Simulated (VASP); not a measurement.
# Hg (P-1) in VASP: further runs

Hg is run at these levels: PBE; tasks: single point.

Program: VASP 6.6.1. These are calculated values, not measurements. Logs are shortened: lines on timing, memory, paths and dates and some standing lists are left out, and cuts for length are marked.

### 1 The cell of the first run

The typed cell holds 1 atom: a = 3.265 Å, b = 3.397 Å, c = 8.676 Å, α = 78.14°, β = 87.97°, γ = 56.67°.

### 2 Single point, PBE (strained)

Contents of INCAR:

```
ALGO = Normal
EDIFF = 1E-6
ENCUT = 520
GGA = PE
ISIF = 2
ISMEAR = 0
LASPH = True
LCHARG = False
LREAL = False
LWAVE = False
NBANDS = 12
NELM = 80
PREC = Accurate
SIGMA = 0.02
```

Contents of KPOINTS:

```
k-points
0
Gamma
  10 10 4
```

Contents of POSCAR:

```
Hg
1.0
    3.2616479960      0.1353394951      0.0284212940
    1.7470124853      2.9129058616      0.0363038725
    0.1559767989      1.8805514797      8.4682864367
Hg
1
Direct
    0.5000000000      0.0000000000      0.0000000000
```

Potentials or basis: VASP PAW PBE potentials, release 64 (Hg).

Launch:

```bash
$ cat potpaw_PBE.64/Hg/POTCAR > POTCAR
$ mpirun -np 1 vasp_std > vasp.out
```

OUTCAR:

```text
EDIFF = 1E-6
   ENCUT = 520
   GGA = PE
   ISIF = 2
   ISMEAR = 0
   LASPH = True
   LREAL = False
   NELM = 80
   PREC = Accurate

 ion  position               nearest neighbor table
   1  0.500  0.000  0.000-

  LATTYP: Found a triclinic cell.
 ALAT       =     3.3968207420
 B/A-ratio  =     0.9313736985
 C/A-ratio  =     2.5443364093
 COS(alpha) =     0.0143045774
 COS(beta)  =     0.1866844120
 COS(gamma) =     0.5066729622

  Lattice vectors:

 A1 = (  -1.7470124853,  -2.9129058616,  -0.0363038725)
 A2 = (   1.5146355107,  -2.7775663665,  -0.0078825785)
 A3 = (  -1.5910356864,  -1.0323543819,   8.4319825642)

Analysis of symmetry for initial positions (statically):
=====================================================================
 Subroutine PRICEL returns:
 Original cell was already a primitive cell.

 Routine SETGRP: Setting up the symmetry group for a
 triclinic supercell.

 Subroutine GETGRP returns: Found  2 space group operations
 (whereof  2 operations were pure point group operations)
 out of a pool of  2 trial point group operations.

The static configuration has the point symmetry S_2 .

Analysis of symmetry for dynamics (positions and initial velocities):
=====================================================================
 Subroutine PRICEL returns:
 Original cell was already a primitive cell.

 Routine SETGRP: Setting up the symmetry group for a
 triclinic supercell.

 Subroutine GETGRP returns: Found  2 space group operations
 (whereof  2 operations were pure point group operations)
 out of a pool of  2 trial point group operations.

The dynamic configuration has the point symmetry S_2 .

 Subroutine INISYM returns: Found  2 space group operations
 (whereof  2 operations are pure point group operations),
 and found     1 'primitive' translations

----------------------------------------------------------------------------------------

                                     Primitive cell

  volume of cell :      78.3124

  direct lattice vectors                    reciprocal lattice vectors
     3.261647996  0.135339495  0.028421294     0.314114250 -0.188840261  0.036150088
     1.747012485  2.912905862  0.036303873    -0.013952394  0.352640529 -0.078053857
     0.155976799  1.880551480  8.468286437    -0.000994417 -0.000877997  0.118300938

  length of vectors
     3.264578411  3.396820742  8.675982815     0.368286892  0.361444901  0.118308375

  position of ions in fractional coordinates (direct lattice)
     0.500000000  1.000000000  0.000000000

  ion indices of the primitive-cell ions
   primitive index   ion index
                 1           1

----------------------------------------------------------------------------------------

 KPOINTS: k-points

Automatic generation of k-mesh.
 Grid dimensions read from file:
 generate k-points for:   10   10    4

 Generating k-lattice:

  Cartesian coordinates                     Fractional coordinates (reciprocal lattice)
     0.031411425 -0.018884026  0.003615009     0.100000000  0.000000000 -0.000000000
    -0.001395239  0.035264053 -0.007805386    -0.000000000  0.100000000  0.000000000
    -0.000248604 -0.000219499  0.029575234     0.000000000  0.000000000  0.250000000

  Length of vectors
     0.036828689  0.036144490  0.029577094

  Shift w.r.t. Gamma in fractional coordinates (k-lattice)
     0.000000000  0.000000000  0.000000000

 Subroutine IBZKPT returns following result:
 ===========================================

 Found    204 irreducible k-points:

 Following reciprocal coordinates:
            Coordinates               Weight
  0.000000  0.000000  0.000000      1.000000
  0.100000 -0.000000  0.000000      2.000000
  0.200000 -0.000000  0.000000      2.000000
  0.300000  0.000000  0.000000      2.000000
  0.400000 -0.000000 -0.000000      2.000000
  0.500000 -0.000000  0.000000      1.000000
[... 16 lines left out ...]
 -0.400000  0.200000 -0.000000      2.000000
 -0.300000  0.200000 -0.000000      2.000000
 [... further k-points ...]
   k-points           NKPTS =    204   k-points in BZ     NKDIM =    204   number of bands    NBANDS=     12
   number of dos      NEDOS =    301   number of ions     NIONS =      1
   total plane-waves  NPLWV =  47040
   dimension x,y,z NGX =    24 NGY =   28 NGZ =   70
   dimension x,y,z NGXF=    48 NGYF=   56 NGZF=  140
   ions per type =               1
   NGX,Y,Z   is equivalent  to a cutoff of  12.22, 13.70, 13.41 a.u.
   NGXF,Y,Z  is equivalent  to a cutoff of  24.44, 27.41, 26.83 a.u.
 SYSTEM =  unknown system
   PREC   = accura    normal or accurate (medium, high low for compatibility)
   ISTART =      0    job   : 0-new  1-cont  2-samecut
   ICHARG =      2    charge: 1-file 2-atom 10-const
   ISPIN  =      1    spin polarized calculation?
   LNONCOLLINEAR =      F non collinear calculations
   LSORBIT =      F    spin-orbit coupling
   LASPH  =      T    aspherical Exc in radial PAW
   ENCUT  =  520.0 eV  38.22 Ry    6.18 a.u.   6.07  6.32 16.13*2*pi/ulx,y,z
   NELM   =     80;   NELMIN=  2; NELMDL= -5     # of ELM steps
   EDIFF  = 0.1E-05   stopping-criterion for ELM
   LREAL  =      F    real-space projection
   EDIFFG = 0.1E-04   stopping-criterion for IOM
   NSW    =      0    number of steps for IOM
   IBRION =     -1    ionic relax: 0-MD 1-quasi-New 2-CG
   NFREE  =      0    steps in history (QN), initial steepest desc. (CG)
   ISIF   =      2    stress and relaxation
   ISYM   =      2    0-nonsym 1-usesym 2-fastsym
   POTIM  = 0.5000    time-step for ionic-motion
   TEBEG  =    0.0;   TEEND  =   0.0 temperature during run
   PSTRESS=    0.0 pullay stress
   NELECT =      12.0000    total number of electrons
   NUPDOWN=      -1.0000    fix difference up-down
   EMIN   =  10.00;   EMAX   =-10.00  energy-range for DOS
   EFERMI =   0.00;   METHOD = LEGACY
   ISMEAR =     0;   SIGMA  =   0.02  broadening in eV -4-tet -1-fermi 0-gaus
   EFERMI_NEDOS =   21; number of points for ismear=-14 and -15
   IALGO  =     38    algorithm
   IMIX   =      4    mixing-type and parameters
     AMIX     =   0.40;   BMIX     =  1.00
     AMIX_MAG =   1.60;   BMIX_MAG =  1.00
  volume/ion in A,a.u.               =      78.31       528.48
  Fermi-wavevector in a.u.,A,eV,Ry     =   0.876042  1.655480 10.441790  0.767450
  Thomas-Fermi vector in A             =   1.995797
   LORBIT       =      0    0 simple, 1 ext, 2 COOP (PROOUT), +10 PAW based schemes
   GGA     = PE    functional components
   LHFCALC =     F    Hartree Fock is set to
   AEXX    =    0.0000 exact exchange contribution
   IVDW    =     0    specifies the selected vdW correction
   LEPSILON=     F    determine dielectric tensor
   LRPA    =     F    only Hartree local field effects (RPA)
 non-spin polarized calculation
 Gauss-broadening in eV      SIGMA  =   0.02
  energy-cutoff  :      520.00
  volume of cell :       78.31
 maximum number of plane-waves:      2134
   NGX = 13   NGY = 13   NGZ = 33

 number of electron      12.0000001 magnetization

 Free energy of the ion-electron system (eV)
  ---------------------------------------------------
  ext. energy  EPLUGINS =         0.00000000
  ---------------------------------------------------
  free energy    TOTEN  =        -0.06059393 eV

  energy without entropy =       -0.06059393  energy(sigma->0) =       -0.06059393

 E-fermi :  -2.0485     XC(G=0):  -4.7287

 val. band max:       -2.1527413984   @ k =  -0.4000   0.2000   0.5000
 cond. band min:      -1.6751664032   @ k =   0.5000   0.5000   0.0000
 fundamental gap:      0.4775749952
 Fermi energy:        -2.0485130503

 k-point     1 :       0.0000    0.0000    0.0000
  band No.  band energies     occupation
      1      -9.1459      2.00000
      2      -8.4912      2.00000
      3      -8.0768      2.00000
      4      -7.7621      2.00000
      5      -7.6789      2.00000
      6      -7.3944      2.00000
      7      -1.2977      0.00000
      8       1.3937      0.00000
      9       5.8676      0.00000
     10       7.1096      0.00000
     11      11.0464      0.00000
     12      12.2452      0.00000

 k-point     2 :       0.1000   -0.0000    0.0000
  band No.  band energies     occupation
      1      -8.9603      2.00000
      2      -8.3964      2.00000
      3      -8.1310      2.00000
      4      -7.7924      2.00000
      5      -7.7565      2.00000
      6      -7.2915      2.00000
      7      -1.0234      0.00000
      8       1.5941      0.00000
      9       6.0496      0.00000
     10       7.3286      0.00000
     11      10.3413      0.00000
     12      11.1307      0.00000

 k-point     3 :       0.2000   -0.0000    0.0000
  band No.  band energies     occupation
      1      -8.6035      2.00000
      2      -8.2516      2.00000
      3      -8.0802      2.00000
      4      -7.9880      2.00000
      5      -7.8232      2.00000
      6      -6.8651      2.00000
      7      -0.2543      0.00000
      8       2.1982      0.00000
      9       6.5728      0.00000
     10       7.5516      0.00000
     11       8.0527      0.00000
     12       9.0885      0.00000

 k-point     4 :       0.3000    0.0000    0.0000
  band No.  band energies     occupation
      1      -8.6635      2.00000
      2      -8.2205      2.00000
      3      -8.0155      2.00000
      4      -7.8833      2.00000
      5      -7.7191      2.00000
      6      -5.8202      2.00000
      7       0.8973      0.00000
      8       3.2063      0.00000
      9       4.1897      0.00000
     10       7.3665      0.00000
     11       7.6708      0.00000
     12       9.0314      0.00000

 k-point     5 :       0.4000   -0.0000   -0.0000
  band No.  band energies     occupation
      1      -8.8213      2.00000
      2      -8.3902      2.00000
      3      -7.9307      2.00000
      4      -7.8439      2.00000
      5      -7.3869      2.00000
      6      -4.1026      2.00000
      7       1.0542      0.00000
      8       2.2811      0.00000
      9       4.6397      0.00000
     10       6.6721      0.00000
     11       7.0528      0.00000
     12       8.7251      0.00000
[... 228 lines left out ...]
      1      -8.4824      2.00000
      2      -8.2478      2.00000
      3      -8.2432      2.00000
      4      -7.9072      2.00000
      5      -7.6825      2.00000
      6      -5.2032      2.00000
      7       1.3740      0.00000
      8       2.8512      0.00000
      9       3.6348      0.00000
     10       5.7460      0.00000
     11       7.8628      0.00000
     12       8.9861      0.00000

 k-point    22 :       0.5000    0.2000    0.0000
  band No.  band energies     occupation
      1      -8.5089      2.00000
      2      -8.3195      2.00000
      3      -8.0263      2.00000
      4      -7.9749      2.00000
      5      -7.6431      2.00000
      6      -3.6302      2.00000
      7       1.3381      0.00000
      8       2.7274      0.00000
      9       3.6357      0.00000
     10       4.9840      0.00000
     11       7.4024      0.00000
     12       8.2813      0.00000

 k-point    23 :      -0.4000    0.2000   -0.0000
  band No.  band energies     occupation
      1      -8.5656      2.00000
      2      -8.3648      2.00000
      3      -8.0626      2.00000
      4      -7.8191      2.00000
      5      -7.6136      2.00000
      6      -2.1535      2.00000
      7      -0.2625      0.00000
      8       3.0684      0.00000
      9       3.7079      0.00000
     10       6.2057      0.00000
     11       6.7766      0.00000
     12       7.5656      0.00000

 k-point    24 :      -0.3000    0.2000   -0.0000
  band No.  band energies     occupation
      1      -8.5364      2.00000
      2      -8.3707      2.00000
      3      -8.0051      2.00000
      4      -7.9787      2.00000
      5      -7.5739      2.00000
      6      -3.3235      2.00000
      7       1.0127      0.00000
      8       2.8130      0.00000
      9       3.7375      0.00000
     10       5.4866      0.00000
     11       7.3222      0.00000
     12       8.4054      0.00000

 [... further k-points ...]

------------------------ aborting loop because EDIFF is reached ----------------------------------------

  FORCE on cell =-STRESS in cart. coord.  units (eV):
  Direction    XX          YY          ZZ          XY          YZ          ZX
  --------------------------------------------------------------------------------------
  -------------------------------------------------------------------------------------
  Total        0.5386983      0.5552275     -0.0160471     -0.1430263      0.0031125      0.0037311
  in kB       11.0211143     11.3592818     -0.3283044     -2.9261446      0.0636782      0.0763342
  external PRESSURE =       7.3506972 kB  Pullay stress =       0.0000000 kB

 VOLUME and BASIS-vectors are now :
 -----------------------------------------------------------------------------
  energy-cutoff  :      520.00
  volume of cell :       78.31
      direct lattice vectors                 reciprocal lattice vectors
     3.261647996  0.135339495  0.028421294     0.314114250 -0.188840261  0.036150088
     1.747012485  2.912905862  0.036303873    -0.013952394  0.352640529 -0.078053857
     0.155976799  1.880551480  8.468286437    -0.000994417 -0.000877997  0.118300938

 POSITION                                       TOTAL-FORCE (eV/Angst)
 -----------------------------------------------------------------------------------
      1.63082      0.06767      0.01421         0.000000      0.000000      0.000000
 -----------------------------------------------------------------------------------
    total drift:                                0.000000     -0.000000     -0.000000

  FREE ENERGIE OF THE ION-ELECTRON SYSTEM (eV)
  ---------------------------------------------------
  free  energy   TOTEN  =        -0.0605939269 eV

  energy  without entropy=       -0.0605939269  energy(sigma->0) =       -0.06059393
```

Wall time 2.7 min (1 thread of Intel Xeon Platinum 8259CL at 2.50GHz (Skylake/Cascade Lake), shared host); peak memory 0.33 GiB.

What came out:

```
Free energy            : -0.0606 eV
Pressure               : 0.7 GPa
Band gap on the k mesh : 0.48 eV (least direct gap 0.98 eV)
```

Stress tensor (GPa, compression positive):
```
 1.10 -0.29  0.01
-0.29  1.14  0.01
 0.01  0.01 -0.03
```

Levels at points of the mesh, in eV from the valence-band top:
| k point | band 2 | band 3 | band 4 | band 5 | band 6 | band 7 | band 8 | band 9 | band 10 | band 11 |
| --- | --- | --- | --- | --- | --- | --- | --- | --- | --- | --- |
| (0.00, 0.00, 0.00) | -6.34 | -5.92 | -5.61 | -5.53 | -5.24 | 0.85 | 3.55 | 8.02 | 9.26 | 13.20 |
| (0.50, 0.00, 0.00) | -6.30 | -5.80 | -5.64 | -5.10 | -0.09 | 0.89 | 5.38 | 7.91 | 8.46 | 8.59 |
| (0.00, 0.50, 0.00) | -6.29 | -5.70 | -5.67 | -5.18 | -0.62 | 0.64 | 4.88 | 7.25 | 8.77 | 9.35 |
| (0.50, 0.50, 0.00) | -6.26 | -5.68 | -5.63 | -5.21 | -1.07 | 0.48 | 4.59 | 7.19 | 8.05 | 8.41 |
| (0.00, 0.00, 0.50) | -6.34 | -5.92 | -5.61 | -5.53 | -5.24 | 0.70 | 4.82 | 5.39 | 12.78 | 13.20 |
| (0.50, 0.00, 0.50) | -6.30 | -5.80 | -5.64 | -5.10 | -0.09 | 0.89 | 5.31 | 7.60 | 8.46 | 9.19 |
| (0.00, 0.50, 0.50) | -6.29 | -5.70 | -5.67 | -5.18 | -0.62 | 0.64 | 4.94 | 7.52 | 8.25 | 8.57 |
| (0.50, 0.50, 0.50) | -6.26 | -5.68 | -5.63 | -5.21 | -1.07 | 0.48 | 4.55 | 7.02 | 8.38 | 8.92 |

Caveat: the cell differs from its parent crystal (strained); spin-orbit coupling is left out, which moves the levels of the heavy elements.

### 3 Single point, PBE (strained)

Contents of INCAR:

```
SYSTEM = Hg
  ALGO = Normal
  EDIFF = 1E-6
  ENCUT = 520
  GGA = PE
  ISIF = 2
  ISMEAR = 0
  LASPH = .TRUE.
  LCHARG = .FALSE.
  LREAL = .FALSE.
  LWAVE = .FALSE.
  NBANDS = 12
  NELM = 80
  PREC = Accurate
  SIGMA = 0.02
```

Contents of KPOINTS:

```
k-points
0
G
  10 10 4
  0 0 0
```

Contents of POSCAR:

```
Hg
1.0
    3.5030936552     -0.0033158176     -0.0119437104
    1.7469893290      3.0558225622     -0.0354026323
   -0.0231801339      1.8646733220      8.8765366893
Hg
1
Direct
    0.5000000000      0.0000000000      0.0000000000
```

Potentials or basis: VASP PAW PBE potentials, release 64 (Hg).

Launch:

```bash
$ cat potpaw_PBE.64/Hg/POTCAR > POTCAR
$ mpirun -np 1 vasp_std > vasp.out
```

It took 3.5 min on 1 thread of Intel Xeon Platinum 8259CL at 2.50GHz (Skylake/Cascade Lake), shared host; peak memory 0.38 GiB.

The run converged. Its results:

| Property | Result |
| --- | --- |
| Free energy | -0.1030 eV |
| Pressure | 0.0 GPa |
| Band gap on the k mesh | 1.86 eV (least direct gap 2.18 eV) |

Stress tensor (GPa, compression positive):
```
 0.07  0.00  0.00
 0.00  0.05  0.00
 0.00  0.00 -0.03
```

Levels at points of the mesh, in eV from the valence-band top:
| k point | band 3 | band 4 | band 5 | band 6 | band 7 | band 8 | band 9 | band 10 |
| --- | --- | --- | --- | --- | --- | --- | --- | --- |
| (0.00, 0.00, 0.00) | -4.99 | -4.65 | -4.65 | -3.88 | 2.19 | 4.60 | 8.63 | 9.65 |
| (0.50, 0.00, 0.00) | -4.74 | -4.68 | -4.39 | -0.31 | 1.88 | 5.58 | 8.02 | 8.75 |
| (0.00, 0.50, 0.00) | -4.73 | -4.68 | -4.39 | -0.37 | 1.86 | 5.50 | 7.79 | 9.02 |
| (0.50, 0.50, 0.00) | -4.74 | -4.68 | -4.39 | -0.29 | 1.89 | 5.60 | 8.06 | 8.74 |
| (0.00, 0.00, 0.50) | -4.99 | -4.65 | -4.65 | -3.88 | 2.07 | 5.78 | 6.18 | 12.81 |
| (0.50, 0.00, 0.50) | -4.74 | -4.68 | -4.39 | -0.31 | 1.88 | 5.53 | 7.77 | 9.15 |
| (0.00, 0.50, 0.50) | -4.73 | -4.68 | -4.39 | -0.37 | 1.86 | 5.52 | 7.89 | 8.81 |
| (0.50, 0.50, 0.50) | -4.74 | -4.68 | -4.39 | -0.29 | 1.89 | 5.55 | 7.77 | 9.10 |

Caveat: the cell differs from its parent crystal (strained); spin-orbit coupling is left out, which moves the levels of the heavy elements.
